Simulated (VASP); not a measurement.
**MoW (an interface model): single point with PBE**

System: MoW (an interface model).

```
W Mo
1.0
     2.75706    0.00000    0.00000
    -0.91902    2.59938    0.00000
     0.00000    0.00000   28.10666
W Mo
4 4
Direct
  0.00000 0.00000 0.21347
  0.49952 0.50048 0.29050
  0.99911 0.00089 0.37099
  0.49955 0.50045 0.45070
  0.99967 0.00033 0.53031
  0.49981 0.50019 0.60909
  0.99938 0.00062 0.68862
  0.49943 0.50057 0.76334
```

```json
{
  "Program": "VASP 6.6.1",
  "Task": "single point",
  "Functional": "PBE",
  "Potentials or basis": "VASP PAW PBE potentials, release 64 (W_sv, Mo_sv)",
  "Cutoff": "400 eV",
  "k mesh": "9 × 9 × 1",
  "Occupations": "methfessel-paxton, width 0.1 eV",
  "Spin": "no spin polarisation"
}
```

```yaml
Largest_force: 0.066 eV/Å
Band_gap_on_the_k_mesh: zero (bands 56 and 57 overlap by 2.03 eV)
```

Forces in eV/Å, atoms in the order of the input:
```
W   -0.006  0.004 -0.065
W    0.002 -0.001  0.014
W    0.010 -0.007  0.008
W   -0.004  0.003  0.007
Mo   0.000  0.000 -0.003
Mo  -0.006  0.004  0.001
Mo   0.006 -0.004  0.011
Mo  -0.001  0.001  0.028
```

Levels at points of the mesh, in eV from the Fermi level:
| k point | band 53 | band 54 | band 55 | band 56 | band 57 | band 58 | band 59 | band 60 |
| --- | --- | --- | --- | --- | --- | --- | --- | --- |
| (0.00, 0.00, 0.00) | -1.26 | -1.20 | -1.16 | -0.92 | -0.31 | -0.21 | 0.48 | 0.72 |

Wall time 34 min on 1 thread of Intel Xeon 8259CL, with other jobs on the host, peak memory 0.33 GiB.

Caveat: spin-orbit coupling is left out, which moves the levels of the heavy elements.
